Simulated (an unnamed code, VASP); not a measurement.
**NaI in VASP and in the unnamed code**

```
CELL_PARAMETERS angstrom
0.00000 3.53298 3.53298
3.53298 0.00000 3.53298
3.53298 3.53298 0.00000
ATOMIC_POSITIONS crystal
Na 0.00000 0.00000 0.00000
I 0.25000 0.25000 0.25000
```

Change from the starting cell: volume scaled by 0.96, crystal datasets.

Alike in both runs: task electric field gradients; functional PBE; k mesh 10 × 10 × 10; occupations fermi-dirac, width 0.05 eV; no spin polarisation.

```csv
,VASP,unnamed code
version,VASP 6.6.1,unnamed code
potentials or method,"VASP PAW PBE potentials, release 64 (Na_pv, I), cutoff 520 eV","all-electron PAW with datasets made for the crystal, scalar-relativistic"
```

|  | VASP | unnamed code | unnamed code less VASP |
| --- | --- | --- | --- |
| gap on the k mesh at the Fermi level (eV) | 3.84 | 3.84 | +0.003 |
| pressure (GPa) | 0.5 | 0.5 | -0.01 |

The unnamed code ran all-electron here, and VASP with PAW potentials.

Neither program's run includes spin-orbit coupling.
